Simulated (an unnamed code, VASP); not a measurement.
# InSb: VASP beside the unnamed code

Contents of INCAR:

```
SYSTEM = InSb
  ALGO = Normal
  EDIFF = 1E-7
  ENCUT = 520
  GGA = PE
  ISIF = 2
  ISMEAR = -1
  LASPH = .True.
  LCHARG = .False.
  LREAL = .False.
  LWAVE = .False.
  NBANDS = 16
  NELM = 80
  PREC = Accurate
  SIGMA = 0.02
```

File KPOINTS:

```
k-points
0
Gamma
  6 6 6
  0 0 0
```

File POSCAR:

```
InSb
1.0
   -0.0364404643      3.2758676834      3.2758676834
    3.2758676834     -0.0364404643      3.2758676834
    3.2758676834      3.2758676834     -0.0364404643
In Sb
1 1
Direct
   -0.0009524052     -0.0009524052     -0.0009524052
    0.2509524052      0.2509524052      0.2509524052
```

Input for the unnamed code:

```yaml
crystal:
  lattice:
    - [-0.0364404643, 3.2758676834, 3.2758676834]
    - [3.2758676834, -0.0364404643, 3.2758676834]
    - [3.2758676834, 3.2758676834, -0.0364404643]
  atoms:
    - { symbol: In, position: [-0.0009524052, -0.0009524052, -0.0009524052] }
    - { symbol: Sb, position: [0.2509524052, 0.2509524052, 0.2509524052] }
kpoints:
  mp_grid: { grid: [6, 6, 6] }
  band_path:
    path:
      - [0.0, 0.0, 0.0]
      - [-0.5, -0.5, 0.0]
      - [-0.375, -0.375, 0.25]
      - [-0.375, 0.0, 0.375]
      - [0.0, 0.0, 0.5]
      - [-0.5, -0.25, 0.25]
      - [-0.015625, 0.0, 0.015625]
    npoints: 1
hamiltonian:
  xc: pbe
scf:
  occupations: { method: fermi_dirac, width: 0.02 }
  n_extra_bands: 4
output:
  forces: true
  stress: true
  eigenvalues: true
```

Change from the starting cell: epitaxial_111 strain +1.0%.

Alike in both runs: task single point; functional PBE; k mesh 6 × 6 × 6; occupations fermi-dirac, width 0.02 eV; no spin polarisation.

```csv
,VASP,unnamed code
version,VASP 6.6.1,unnamed code
potentials or method,"VASP PAW PBE potentials, release 64 (In_d, Sb)","plane waves, PAW"
plane-wave cutoff (eV),520,420
valence electrons in the cell,18,28
```

```csv
,VASP,unnamed code,unnamed code less VASP
pressure (GPa),0.9,0.9,+0.02
"traceless stress, the component that is largest in VASP (GPa)",0.27,0.27,0.000
rms of the force components (eV/Å),0.008,0.007,-0.0002
```

Atom by atom the forces differ by 0.000 eV/Å (rms over components). The functional is the same, so the differences come from potentials, cutoffs and numerics. VASP's potentials hold 18 valence electrons a cell and the unnamed code's 28, so a difference there can come from the potentials and not from the codes.

Neither program's run includes spin-orbit coupling.

How long it took:

- unnamed code: 2 s of wall time on 2 threads of an AMD EPYC 7R13 (Zen 3), started by `dft run input.yaml --threads 2 --pin off --max-ram 29491MiB --backend cpu --events-out ev --progress --plain --runs-dir out`.

Each time is that of a single run on a host shared with other jobs, which can slow it. A time includes anything else that the run computed. The unnamed code was a development build.
